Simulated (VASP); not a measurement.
A run of VASP 6.6.1 is set up as follows.

File INCAR:

```
  ALGO = Normal
  EDIFF = 1E-6
  ENCUT = 500
  GGA = PS
  GGA_COMPAT = False
  ISIF = 2
  ISMEAR = 0
  LASPH = True
  LCHARG = True
  LELF = True
  LREAL = False
  LVHAR = True
  LWAVE = False
  NBANDS = 17
  NELM = 120
  PREC = Accurate
  SIGMA = 0.1
```

File KPOINTS:

```
k-points
0
Gamma
  10 10 10
```

POSCAR

```
TePb
1.0
    4.0022870000      0.0000000000      0.0000000000
    0.0000000000      4.0022870000      0.0000000000
    0.0000000000      0.0000000000      4.0022870000
Te Pb
1 1
Direct
    0.5000000000      0.5224871430      0.5000000000
    0.0000000000      0.0000000000      0.0000000000
```

Potentials or basis: VASP PAW PBE potentials, release 64 (Te, Pb_d).

Command:

```bash
$ cat potpaw_PBE.64/Te/POTCAR potpaw_PBE.64/Pb_d/POTCAR > POTCAR
$ mpirun -np 1 vasp_std > vasp.out
```

**Question.** Estimate the pressure.

**Answer.** -2.8 GPa.

**Question.** Predict the band gap on the k mesh.

**Answer.** Zero (bands 10 and 11 overlap by 1.29 eV).

Forces in eV/Å, atoms in the order of the input:
```
Te   0.000  0.044  0.000
Pb   0.000 -0.044  0.000
```

Caveat: the cell differs from its parent crystal (one atom moved); the PAW data sets were made with another functional, which shifts forces and pressure a little; spin-orbit coupling is left out, which moves the levels of the heavy elements.

The PBEsol single point behind this (2 atoms in its input) needed 3.2 min of wall time on one MPI rank of AMD EPYC 7R13. The host was shared, so the time is rough.
